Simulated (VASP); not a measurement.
Here is a VASP 6.6.1 calculation.

Contents of INCAR:

```
PREC = Accurate
ENCUT = 520
EDIFF = 1E-6
ISMEAR = -1
SIGMA = 0.05
LREAL = False
LASPH = True
NELM = 80
ALGO = Normal
ISIF = 2
LWAVE = False
LCHARG = True
GGA = PS
LELF = True
LVHAR = True
NBANDS = 53
```

File KPOINTS:

```
Automatic mesh
0
Gamma
  5 5 4
```

POSCAR

```
Hf2Pd2Se2Br2O3
1.0
    5.7607000000      0.0000000000      0.0000000000
   -0.5224700000      5.8472000000      0.0000000000
   -1.4884500000     -0.8866300000      6.6503700000
Hf Pd Se Br O
2 2 2 2 3
Direct
    0.7454000000      0.3960200000      0.3498900000
    0.2876300000      0.4532200000      0.5940100000
    0.9085400000      0.1329400000      0.8484900000
    0.2524900000      0.9032300000      0.3587400000
    0.6346900000      0.4035500000      0.9371600000
    0.6259700000      0.7817400000      0.5302300000
    0.8527300000      0.9908900000      0.1535500000
    0.2252600000      0.8208400000      0.8622300000
    0.9604000000      0.2892500000      0.5902600000
    0.4323300000      0.2452400000      0.4086400000
    0.0745700000      0.5830800000      0.3668200000
```

Potentials or basis: VASP PAW PBE potentials, release 64 (Hf_pv, Pd, Se, Br, O).

Run with:

```sh
$ cat potpaw_PBE.64/Hf_pv/POTCAR potpaw_PBE.64/Pd/POTCAR potpaw_PBE.64/Se/POTCAR potpaw_PBE.64/Br/POTCAR potpaw_PBE.64/O/POTCAR > POTCAR
$ mpirun -np 1 vasp_std > vasp.out
```

Problem. Predict the pressure.

Solution. -4.8 GPa.

Problem. Predict the band gap on the k mesh.

Solution. 0.17 eV (least direct gap 0.42 eV).

Stress tensor (GPa, compression positive):
```
-5.07 -0.07 -0.12
-0.07 -4.80  0.34
-0.12  0.34 -4.39
```

Caveat: the cell stands under tension; the PAW data sets were made with another functional, which shifts forces and pressure a little; spin-orbit coupling is left out, which moves the levels of the heavy elements. A k mesh can miss the band edges.

Run time: the PBEsol single point behind this (11 atoms in its input) took 18 min on one MPI rank of Intel Xeon 8481C. The host was shared with other jobs.
